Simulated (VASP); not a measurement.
# WSeS in VASP: single point with PBEsol+D4

Aim: the single point of WSeS with PBEsol+D4.

Program: VASP 6.6.1. These are calculated values, not measurements. Logs are shortened: lines on timing, memory, paths and dates and some standing lists are left out, and cuts for length are marked.

### Step 1. The cell of the first run

The cell holds a slab with vacuum, 3 atoms: a = 3.184 Å, b = 3.184 Å, c = 21.400 Å, α = 90.00°, β = 90.00°, γ = 120.00°.

### Step 2. Single point, PBEsol+D4

INCAR reads:

```
SYSTEM = WSeS
PREC = Accurate
ENCUT = 400
EDIFF = 1E-6
ISMEAR = 0
SIGMA = 0.04
LREAL = .False.
LASPH = .True.
NELM = 120
ALGO = Normal
ISIF = 2
LWAVE = .False.
LCHARG = .False.
LDIPOL = .True.
IDIPOL = 3
DIPOL = 0.5 0.5 0.426
GGA = PS
IVDW = 13
NBANDS = 20
GGA_COMPAT = .False.
NELMDL = -8
```

KPOINTS reads:

```
Automatic mesh
0
Gamma
  12 12 1
  0 0 0
```

POSCAR reads:

```
WSeS
1.0
    3.1835515776      0.0000000000      0.0000000000
   -1.5917757888      2.7570365405      0.0000000000
    0.0000000000      0.0000000000     21.4000000000
S W Se
1 1 1
Direct
    0.6666666667      0.3333333333      0.3512568665
    0.3333333333      0.6666666667      0.4231919559
    0.6666666667      0.3333333333      0.5033414233
```

Potentials or basis: VASP PAW PBE potentials, release 64 (S, W_sv, Se).

Launch:

```console
$ cat potpaw_PBE.64/S/POTCAR potpaw_PBE.64/W_sv/POTCAR potpaw_PBE.64/Se/POTCAR > POTCAR
$ mpirun -np 1 vasp_std > vasp.out
```

OUTCAR:

```text
SYSTEM = WSeS
   PREC = Accurate
   ENCUT = 400
   EDIFF = 1E-6
   ISMEAR = 0
   LREAL = .False.
   LASPH = .True.
   NELM = 120
   ISIF = 2
   GGA = PS
   IVDW = 13
   NELMDL = -8

 ion  position               nearest neighbor table
   1  0.667  0.333  0.351-   2 2.40   2 2.40   2 2.40
   2  0.333  0.667  0.423-   1 2.40   1 2.40   1 2.40   3 2.51   3 2.51   3 2.51
   3  0.667  0.333  0.503-   2 2.51   2 2.51   2 2.51

  LATTYP: Found a hexagonal cell.
 ALAT       =     3.1835515776
 C/A-ratio  =     6.7220522358

  Lattice vectors:

 A1 = (   3.1835515776,   0.0000000000,   0.0000000000)
 A2 = (  -1.5917757888,   2.7570365405,   0.0000000000)
 A3 = (   0.0000000000,   0.0000000000,  21.4000000000)

Analysis of symmetry for initial positions (statically):
=====================================================================
 Subroutine PRICEL returns:
 Original cell was already a primitive cell.

 Routine SETGRP: Setting up the symmetry group for a
 hexagonal supercell.

 Subroutine GETGRP returns: Found  6 space group operations
 (whereof  6 operations were pure point group operations)
 out of a pool of 24 trial point group operations.

The static configuration has the point symmetry C_3v.

Analysis of symmetry for dynamics (positions and initial velocities):
=====================================================================
 Subroutine PRICEL returns:
 Original cell was already a primitive cell.

 Routine SETGRP: Setting up the symmetry group for a
 hexagonal supercell.

 Subroutine GETGRP returns: Found  6 space group operations
 (whereof  6 operations were pure point group operations)
 out of a pool of 24 trial point group operations.

The dynamic configuration has the point symmetry C_3v.

 Subroutine INISYM returns: Found  6 space group operations
 (whereof  6 operations are pure point group operations),
 and found     1 'primitive' translations

----------------------------------------------------------------------------------------

                                     Primitive cell

  volume of cell :     187.8314

  direct lattice vectors                    reciprocal lattice vectors
     3.183551578  0.000000000  0.000000000     0.314114590  0.181354143  0.000000000
    -1.591775789  2.757036541  0.000000000     0.000000000  0.362708287  0.000000000
[... 83 lines left out ...]
   EDIFFG = 0.1E-04   stopping-criterion for IOM
   NSW    =      0    number of steps for IOM
   IBRION =     -1    ionic relax: 0-MD 1-quasi-New 2-CG
   NFREE  =      0    steps in history (QN), initial steepest desc. (CG)
   ISIF   =      2    stress and relaxation
   ISYM   =      2    0-nonsym 1-usesym 2-fastsym
   POTIM  = 0.5000    time-step for ionic-motion
   TEBEG  =    0.0;   TEEND  =   0.0 temperature during run
   PSTRESS=    0.0 pullay stress
   NELECT =      26.0000    total number of electrons
   NUPDOWN=      -1.0000    fix difference up-down
   EMIN   =  10.00;   EMAX   =-10.00  energy-range for DOS
   EFERMI =   0.00;   METHOD = LEGACY
   ISMEAR =     0;   SIGMA  =   0.04  broadening in eV -4-tet -1-fermi 0-gaus
   EFERMI_NEDOS =   21; number of points for ismear=-14 and -15
   IALGO  =     38    algorithm
   IMIX   =      4    mixing-type and parameters
     AMIX     =   0.40;   BMIX     =  1.00
     AMIX_MAG =   1.60;   BMIX_MAG =  1.00
  volume/ion in A,a.u.               =      62.61       422.52
  Fermi-wavevector in a.u.,A,eV,Ry     =   0.846857  1.600327  9.757638  0.717166
  Thomas-Fermi vector in A             =   1.962270
   LORBIT       =      0    0 simple, 1 ext, 2 COOP (PROOUT), +10 PAW based schemes
   GGA     = PS    functional components
   LHFCALC =     F    Hartree Fock is set to
   AEXX    =    0.0000 exact exchange contribution
   IVDW    =    13    specifies the selected vdW correction
   LEPSILON=     F    determine dielectric tensor
   LRPA    =     F    only Hartree local field effects (RPA)
 non-spin polarized calculation
 Gauss-broadening in eV      SIGMA  =   0.04
  energy-cutoff  :      400.00
  volume of cell :      187.83
 maximum number of plane-waves:      3445
 NGX is ok and might be reduce to    24
   NGX = 11   NGY = 11   NGZ = 69

 number of electron      26.0000000 magnetization

 dipolmoment           0.000000      0.000000     -0.033293 electrons x Angstroem

 Free energy of the ion-electron system (eV)
  ---------------------------------------------------
  ext. energy  EPLUGINS =         0.00000000
  ---------------------------------------------------
  free energy    TOTEN  =       -24.20687327 eV

  energy without entropy =      -24.20687327  energy(sigma->0) =      -24.20687327

 E-fermi :  -1.5773     XC(G=0):  -3.7723

 val. band max:       -1.8902373755   @ k =   0.3333   0.3333   0.0000
 cond. band min:      -0.0984151912   @ k =   0.1667   0.1667   0.0000
 fundamental gap:      1.7918221843
 Fermi energy:        -1.5772905730

 k-point     1 :       0.0000    0.0000    0.0000
  band No.  band energies     occupation
      1     -75.7539      2.00000
      2     -40.0465      2.00000
      3     -39.8450      2.00000
      4     -39.8450      2.00000
      5     -16.8896      2.00000
      6     -15.3186      2.00000
[... 426 lines left out ...]
     19       5.0814      0.00000
     20       7.2874      0.00000

------------------------ aborting loop because EDIFF is reached ----------------------------------------

 vacuum level on the upper side and lower side of the slab       (xc-potential included)        -0.543         0.135

  DFT-D4 for vdW energy calculation

  Edisp (eV):   -0.55776

  FORCE on cell =-STRESS in cart. coord.  units (eV):
  Direction    XX          YY          ZZ          XY          YZ          ZX
  --------------------------------------------------------------------------------------
  -------------------------------------------------------------------------------------
  Total       0.24149     0.24149     0.05959     0.00000    -0.00000     0.00000
  in kB       2.05984     2.05984     0.50826     0.00000    -0.00000     0.00000
  external pressure =        1.54 kB  Pullay stress =        0.00 kB

 VOLUME and BASIS-vectors are now :
 -----------------------------------------------------------------------------
  energy-cutoff  :      400.00
  volume of cell :      187.83
      direct lattice vectors                 reciprocal lattice vectors
     3.183551578  0.000000000  0.000000000     0.314114590  0.181354143  0.000000000
    -1.591775789  2.757036541  0.000000000     0.000000000  0.362708287  0.000000000
     0.000000000  0.000000000 21.400000000     0.000000000  0.000000000  0.046728972

 POSITION                                       TOTAL-FORCE (eV/Angst)
 -----------------------------------------------------------------------------------
      1.59178      0.91901      7.51690        -0.000000     -0.000000     -0.027053
     -0.00000      1.83802      9.05631         0.000000     -0.000000      0.003800
      1.59178      0.91901     10.77151        -0.000000      0.000000      0.023253
 -----------------------------------------------------------------------------------
    total drift:                                0.000000     -0.000000     -0.000180

  FREE ENERGIE OF THE ION-ELECTRON SYSTEM (eV)
  ---------------------------------------------------
  free  energy   TOTEN  =       -24.7646318956 eV

  energy  without entropy=      -24.7646318956  energy(sigma->0) =      -24.76463190

 vacuum level on the upper side and lower side of the slab         2.998         3.685
```

Run time: 87 s. Hardware: 1 thread of Intel Xeon 8481C, shared host; peak memory 0.28 GiB.

What came out:

```yaml
Free_energy: -24.7646 eV
Largest_force: 0.027 eV/Å
Band_gap_on_the_k_mesh: 1.79 eV (least direct gap 1.94 eV)
Dispersion_energy_per_atom: -0.186 eV
```

Forces in eV/Å, atoms in the order of the input:
```
S    0.000  0.000 -0.027
W    0.000  0.000  0.004
Se   0.000  0.000  0.023
```

Caveat: the PAW data sets were made with another functional, which shifts forces and pressure a little; spin-orbit coupling is left out, which moves the levels of the heavy elements.
